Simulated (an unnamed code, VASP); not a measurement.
## Two plane-wave programs on AlN

```
CELL_PARAMETERS angstrom
3.11300 0.00000 0.00000
-1.55650 2.69594 0.00000
0.00000 0.00000 4.98100
ATOMIC_POSITIONS crystal
Al 0.33333 0.66667 0.00000
Al 0.66667 0.33333 0.50000
N 0.33333 0.66667 0.38000
N 0.66667 0.33333 0.88000
```

Alike in both runs: task relaxation of cell and atoms; functional r2SCAN; k mesh 10 × 10 × 6; occupations fermi-dirac, width 0.05 eV; no spin polarisation.

```csv
,VASP,unnamed code
version,VASP 6.6.1,unnamed code
potentials or method,"VASP PAW PBE potentials, release 64 (Al, N)","PAW with the unnamed code's default frozen-core files, scalar-relativistic"
plane-wave cutoff (eV),660,500
valence electrons in the cell,16,16
```

```csv
,VASP,unnamed code,unnamed code less VASP
relaxed volume (Å³/atom),10.39,10.40,+0.016
relaxed length of the cell vector where the two differ most in proportion (Å),4.976,4.979,+0.0027
```

VASP's potentials were made for PBE, not for r2SCAN.

Run times:

|  | VASP | unnamed code |
| --- | --- | --- |
| wall time | not given | 24 s |
| run on | 1 core | 1 thread |
| processor | Intel Xeon 6975P-C (Granite Rapids) | Arm Neoverse V1 |
| launch command | `mpirun -np 1 vasp_std > vasp.out` | `dft run input.yaml --threads 1 --pin off --max-ram 3072MiB --backend cpu --events-out ev --progress --plain --runs-dir out` |

Each time is that of a single run on a shared host, so it is rough. The unnamed code's time covers its whole relaxation, of 5 steps. The unnamed code was a development build.
